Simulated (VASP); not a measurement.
# Te2P (I4_1/amd) in VASP: single point with PBE

Aim: the single point of Te2P with PBE.

Program: VASP 6.6.1. These are calculated values, not measurements. Logs are shortened: lines on timing, memory, paths and dates and some standing lists are left out, and cuts for length are marked.

### Step 1. The cell of the first run

It takes space group I4_1/amd (No. 141, tetragonal). Conventional cell: a = 5.168 Å, b = 5.168 Å, c = 12.990 Å, α = 90.00°, β = 90.00°, γ = 90.00°. Te (site symmetry 2mm) has 3 P at 2.64 to 2.68 Å and 2 Te at 3.34 Å within 3.5 Å. Within 3.5 Å of P (site symmetry -4m2) lie 6 Te at 2.64 to 2.68 Å.

### Step 2. Single point, PBE

Input file INCAR:

```
SYSTEM = Te2P
  PREC = Accurate
  ENCUT = 500
  EDIFF = 1E-6
  ISMEAR = 0
  SIGMA = 0.1
  LREAL = .FALSE.
  LASPH = .TRUE.
  NELM = 120
  ALGO = Normal
  ISIF = 2
  LWAVE = .FALSE.
  LCHARG = .FALSE.
  GGA = PE
  NBANDS = 26
  GGA_COMPAT = .FALSE.
```

Input file KPOINTS:

```
regular mesh
0
G
  6 6 6
  0 0 0
```

Input file POSCAR:

```
Te2P
1.0
   -2.5840333393      2.5840333393      6.4952425866
    2.5840333393     -2.5840333393      6.4952425866
    2.5840333393      2.5840333393     -6.4952425866
Te P
4 2
Direct
    0.2066000000      0.2066000000      0.0000000000
    0.9566000000      0.4566000000      0.5000000000
    0.5434000000      0.0434000000      0.5000000000
    0.7934000000      0.7934000000      0.0000000000
    0.0000000000      0.0000000000      0.0000000000
    0.7500000000      0.2500000000      0.5000000000
```

Potentials or basis: VASP PAW PBE potentials, release 64 (Te, P).

Started as:

```bash
> cat potpaw_PBE.64/Te/POTCAR potpaw_PBE.64/P/POTCAR > POTCAR
> mpirun -np 1 vasp_std > vasp.out
```

OUTCAR:

```text
SYSTEM = Te2P
   PREC = Accurate
   ENCUT = 500
   EDIFF = 1E-6
   ISMEAR = 0
   LREAL = .FALSE.
   LASPH = .TRUE.
   NELM = 120
   ISIF = 2
   GGA = PE

 ion  position               nearest neighbor table
   1  0.207  0.207  0.000-   6 2.64   6 2.64   5 2.68   3 3.34   3 3.34
   2  0.957  0.457  0.500-   5 2.64   5 2.64   6 2.68   4 3.34   4 3.34
   3  0.543  0.043  0.500-   5 2.64   5 2.64   6 2.68   1 3.34   1 3.34
   4  0.793  0.793  0.000-   6 2.64   6 2.64   5 2.68   2 3.34   2 3.34
   5  0.000  0.000  0.000-   3 2.64   2 2.64   3 2.64   2 2.64   1 2.68   4 2.68
   6  0.750  0.250  0.500-   4 2.64   1 2.64   4 2.64   1 2.64   2 2.68   3 2.68

  LATTYP: Found a body centered tetragonal cell.
 ALAT       =     5.1680666786
 C/A-ratio  =     2.5136063408

  Lattice vectors:

 A1 = (  -2.5840333393,   2.5840333393,   6.4952425866)
 A2 = (   2.5840333393,  -2.5840333393,   6.4952425866)
 A3 = (   2.5840333393,   2.5840333393,  -6.4952425866)

Analysis of symmetry for initial positions (statically):
=====================================================================
 Subroutine PRICEL returns:
 Original cell was already a primitive cell.

 Routine SETGRP: Setting up the symmetry group for a
 body centered tetragonal supercell.

 Subroutine GETGRP returns: Found 16 space group operations
 (whereof  8 operations were pure point group operations)
 out of a pool of 16 trial point group operations.

The static configuration has the point symmetry D_2d.
 The point group associated with its full space group is D_4h.

Analysis of symmetry for dynamics (positions and initial velocities):
=====================================================================
 Subroutine PRICEL returns:
 Original cell was already a primitive cell.

 Routine SETGRP: Setting up the symmetry group for a
 body centered tetragonal supercell.

 Subroutine GETGRP returns: Found 16 space group operations
 (whereof  8 operations were pure point group operations)
 out of a pool of 16 trial point group operations.

The dynamic configuration has the point symmetry D_2d.
 The point group associated with its full space group is D_4h.

 Subroutine INISYM returns: Found 16 space group operations
 (whereof  8 operations are pure point group operations),
 and found     1 'primitive' translations

----------------------------------------------------------------------------------------

                                     Primitive cell

  volume of cell :     173.4809

  direct lattice vectors                    reciprocal lattice vectors
    -2.584033339  2.584033339  6.495242587     0.000000000  0.193495955  0.076979419
     2.584033339 -2.584033339  6.495242587     0.193495955  0.000000000  0.076979419
     2.584033339  2.584033339 -6.495242587     0.193495955  0.193495955  0.000000000

  length of vectors
     7.452692994  7.452692994  7.452692994     0.208246286  0.208246286  0.273644605

  position of ions in fractional coordinates (direct lattice)
     0.206600000  0.206600000  0.000000000
     0.956600000  0.456600000  0.500000000
     0.543400000  0.043400000  0.500000000
     0.793400000  0.793400000  0.000000000
     0.000000000  0.000000000  0.000000000
     0.750000000  0.250000000  0.500000000

  ion indices of the primitive-cell ions
   primitive index   ion index
                 1           1
                 2           2
                 3           3
                 4           4
                 5           5
                 6           6

----------------------------------------------------------------------------------------

 KPOINTS: regular mesh

Automatic generation of k-mesh.
 Grid dimensions read from file:
 generate k-points for:    6    6    6

 Generating k-lattice:

  Cartesian coordinates                     Fractional coordinates (reciprocal lattice)
     0.000000000  0.032249326  0.012829903     0.166666667  0.000000000  0.000000000
     0.032249326  0.000000000  0.012829903     0.000000000  0.166666667  0.000000000
     0.032249326  0.032249326  0.000000000     0.000000000  0.000000000  0.166666667

  Length of vectors
     0.034707714  0.034707714  0.045607434

  Shift w.r.t. Gamma in fractional coordinates (k-lattice)
     0.000000000  0.000000000  0.000000000

 Subroutine IBZKPT returns following result:
 ===========================================

 Found     30 irreducible k-points:

 Following reciprocal coordinates:
            Coordinates               Weight
  0.000000  0.000000  0.000000      1.000000
  0.166667  0.000000 -0.000000      8.000000
  0.333333  0.000000 -0.000000      8.000000
  0.500000  0.000000  0.000000      4.000000
  0.166667  0.166667 -0.000000      8.000000
  0.333333  0.166667 -0.000000     16.000000
[... 16 lines left out ...]
 -0.333333 -0.333333  0.166667      8.000000
 -0.166667 -0.333333  0.166667      8.000000
 [... further k-points ...]
   k-points           NKPTS =     30   k-points in BZ     NKDIM =     30   number of bands    NBANDS=     26
   number of dos      NEDOS =    301   number of ions     NIONS =      6
   total plane-waves  NPLWV = 157464
   dimension x,y,z NGX =    54 NGY =   54 NGZ =   54
   dimension x,y,z NGXF=   108 NGYF=  108 NGZF=  108
   ions per type =               4   2
   NGX,Y,Z   is equivalent  to a cutoff of  12.05, 12.05, 12.05 a.u.
   NGXF,Y,Z  is equivalent  to a cutoff of  24.09, 24.09, 24.09 a.u.
 SYSTEM =  Te2P
   PREC   = accura    normal or accurate (medium, high low for compatibility)
   ISTART =      0    job   : 0-new  1-cont  2-samecut
   ICHARG =      2    charge: 1-file 2-atom 10-const
   ISPIN  =      1    spin polarized calculation?
   LNONCOLLINEAR =      F non collinear calculations
   LSORBIT =      F    spin-orbit coupling
   LASPH  =      T    aspherical Exc in radial PAW
   ENCUT  =  500.0 eV  36.75 Ry    6.06 a.u.  13.59 13.59 13.59*2*pi/ulx,y,z
   NELM   =    120;   NELMIN=  2; NELMDL= -5     # of ELM steps
   EDIFF  = 0.1E-05   stopping-criterion for ELM
   LREAL  =      F    real-space projection
   EDIFFG = 0.1E-04   stopping-criterion for IOM
   NSW    =      0    number of steps for IOM
   IBRION =     -1    ionic relax: 0-MD 1-quasi-New 2-CG
   NFREE  =      0    steps in history (QN), initial steepest desc. (CG)
   ISIF   =      2    stress and relaxation
   ISYM   =      2    0-nonsym 1-usesym 2-fastsym
   POTIM  = 0.5000    time-step for ionic-motion
   TEBEG  =    0.0;   TEEND  =   0.0 temperature during run
   PSTRESS=    0.0 pullay stress
   NELECT =      34.0000    total number of electrons
   NUPDOWN=      -1.0000    fix difference up-down
   EMIN   =  10.00;   EMAX   =-10.00  energy-range for DOS
   EFERMI =   0.00;   METHOD = LEGACY
   ISMEAR =     0;   SIGMA  =   0.10  broadening in eV -4-tet -1-fermi 0-gaus
   EFERMI_NEDOS =   21; number of points for ismear=-14 and -15
   IALGO  =     38    algorithm
   IMIX   =      4    mixing-type and parameters
     AMIX     =   0.40;   BMIX     =  1.00
     AMIX_MAG =   1.60;   BMIX_MAG =  1.00
  volume/ion in A,a.u.               =      28.91       195.12
  Fermi-wavevector in a.u.,A,eV,Ry     =   0.950935  1.797006 12.303428  0.904276
  Thomas-Fermi vector in A             =   2.079358
   LORBIT       =      0    0 simple, 1 ext, 2 COOP (PROOUT), +10 PAW based schemes
   GGA     = PE    functional components
   LHFCALC =     F    Hartree Fock is set to
   AEXX    =    0.0000 exact exchange contribution
   IVDW    =     0    specifies the selected vdW correction
   LEPSILON=     F    determine dielectric tensor
   LRPA    =     F    only Hartree local field effects (RPA)
 non-spin polarized calculation
 Gauss-broadening in eV      SIGMA  =   0.10
  energy-cutoff  :      500.00
  volume of cell :      173.48
 maximum number of plane-waves:      4431
   NGX = 27   NGY = 27   NGZ = 27

 number of electron      33.9999999 magnetization

 Free energy of the ion-electron system (eV)
  ---------------------------------------------------
  ext. energy  EPLUGINS =         0.00000000
  ---------------------------------------------------
  free energy    TOTEN  =       -20.46192482 eV

  energy without entropy =      -20.43569078  energy(sigma->0) =      -20.44880780

 E-fermi :   5.6921     XC(G=0):  -9.1143

 val. band max:        5.6576408348   @ k =   0.5000   0.5000   0.1667
 cond. band min:       5.7011592068   @ k =  -0.3333   0.5000   0.1667
 fundamental gap:      0.0435183720
 Fermi energy:         5.6921085648

 k-point     1 :       0.0000    0.0000    0.0000
  band No.  band energies     occupation
      1      -8.8230      2.00000
      2      -6.4319      2.00000
      3      -5.8878      2.00000
      4      -4.3369      2.00000
      5      -3.4011      2.00000
      6      -0.6733      2.00000
[... 18 lines left out ...]
     25      11.1999      0.00000
     26      11.2482      0.00000

 k-point     2 :       0.1667    0.0000   -0.0000
  band No.  band energies     occupation
      1      -8.6986      2.00000
      2      -6.5542      2.00000
      3      -5.6907      2.00000
      4      -4.6834      2.00000
      5      -3.7082      2.00000
      6      -1.4680      2.00000
[... 18 lines left out ...]
     25      10.8591      0.00000
     26      11.0404      0.00000

 k-point     3 :       0.3333    0.0000   -0.0000
  band No.  band energies     occupation
      1      -8.3753      2.00000
      2      -6.7445      2.00000
      3      -5.5274      2.00000
      4      -5.3516      2.00000
      5      -3.7816      2.00000
      6      -2.3083      2.00000
[... 572 lines left out ...]
 k-point    23 :      -0.3333   -0.3333    0.1667
  band No.  band energies     occupation
      1      -8.3080      2.00000
      2      -7.4331      2.00000
      3      -4.9079      2.00000
      4      -4.7907      2.00000
      5      -3.8282      2.00000
      6      -2.4133      2.00000
[... 18 lines left out ...]
     25      10.7441      0.00000
     26      11.2014      0.00000

 k-point    24 :      -0.1667   -0.3333    0.1667
  band No.  band energies     occupation
      1      -8.5454      2.00000
      2      -7.2134      2.00000
      3      -5.0505      2.00000
      4      -4.6613      2.00000
      5      -3.5665      2.00000
      6      -1.7408      2.00000
[... 18 lines left out ...]
     25      10.8812      0.00000
     26      11.6325      0.00000

 [... further k-points ...]

------------------------ aborting loop because EDIFF is reached ----------------------------------------

  FORCE on cell =-STRESS in cart. coord.  units (eV):
  Direction    XX          YY          ZZ          XY          YZ          ZX
  --------------------------------------------------------------------------------------
  -------------------------------------------------------------------------------------
  Total        7.5681503      7.5681503      3.1299198      0.0000000      0.0000000      0.0000000
  in kB       69.8954230     69.8954230     28.9062800      0.0000000      0.0000000      0.0000000
  external PRESSURE =      56.2323754 kB  Pullay stress =       0.0000000 kB

 VOLUME and BASIS-vectors are now :
 -----------------------------------------------------------------------------
  energy-cutoff  :      500.00
  volume of cell :      173.48
      direct lattice vectors                 reciprocal lattice vectors
    -2.584033339  2.584033339  6.495242587     0.000000000  0.193495955  0.076979419
     2.584033339 -2.584033339  6.495242587     0.193495955  0.000000000  0.076979419
     2.584033339  2.584033339 -6.495242587     0.193495955  0.193495955  0.000000000

 POSITION                                       TOTAL-FORCE (eV/Angst)
 -----------------------------------------------------------------------------------
      0.00000      0.00000      2.68383         0.000000     -0.000000      0.351358
      0.00000      2.58403      5.93146        -0.000000      0.000000      0.351358
      0.00000      2.58403      0.56379        -0.000000      0.000000     -0.351358
      0.00000      0.00000     10.30665         0.000000     -0.000000     -0.351358
      0.00000      0.00000      0.00000         0.000000      0.000000      0.000000
     -0.00000      2.58403      3.24762         0.000000      0.000000      0.000000
 -----------------------------------------------------------------------------------
    total drift:                               -0.000000      0.000000      0.000000

  FREE ENERGIE OF THE ION-ELECTRON SYSTEM (eV)
  ---------------------------------------------------
  free  energy   TOTEN  =       -20.4619248186 eV

  energy  without entropy=      -20.4356907822  energy(sigma->0) =      -20.44880780
```

Wall time 2.3 min (1 thread of Intel Xeon 8481C, shared host); peak memory 0.44 GiB.

Results:

- Free energy: -20.4619 eV
- Pressure: 5.6 GPa
- Largest force: 0.351 eV/Å
- Band gap on the k mesh: zero (bands 17 and 18 overlap by 0.60 eV)

Forces in eV/Å, atoms in the order of the input:
```
Te   0.000  0.000  0.351
Te   0.000  0.000  0.351
Te   0.000  0.000 -0.351
Te   0.000  0.000 -0.351
P    0.000  0.000  0.000
P    0.000  0.000  0.000
```

Stress tensor (GPa, compression positive):
```
6.99 0.00 0.00
0.00 6.99 0.00
0.00 0.00 2.89
```

Levels at points of the mesh, in eV from the Fermi level:
| k point | band 14 | band 15 | band 16 | band 17 | band 18 | band 19 | band 20 | band 21 |
| --- | --- | --- | --- | --- | --- | --- | --- | --- |
| (0.00, 0.00, 0.00) | -0.66 | -0.66 | -0.39 | -0.39 | 0.73 | 1.87 | 2.70 | 2.70 |
| (0.50, 0.00, 0.00) | -1.54 | -0.97 | -0.48 | -0.35 | 0.09 | 1.03 | 1.03 | 2.21 |
| (0.50, 0.50, 0.00) | -1.22 | 0.03 | 0.03 | 0.15 | 0.15 | 1.00 | 1.00 | 1.27 |
| (0.50, 0.50, 0.50) | -1.55 | -0.59 | -0.59 | -0.23 | -0.23 | 3.01 | 3.01 | 3.07 |

Caveat: the cell stands under pressure; spin-orbit coupling is left out, which moves the levels of the heavy elements.

The gap in the log of VASP goes by the Fermi energy; the results here count the filled bands.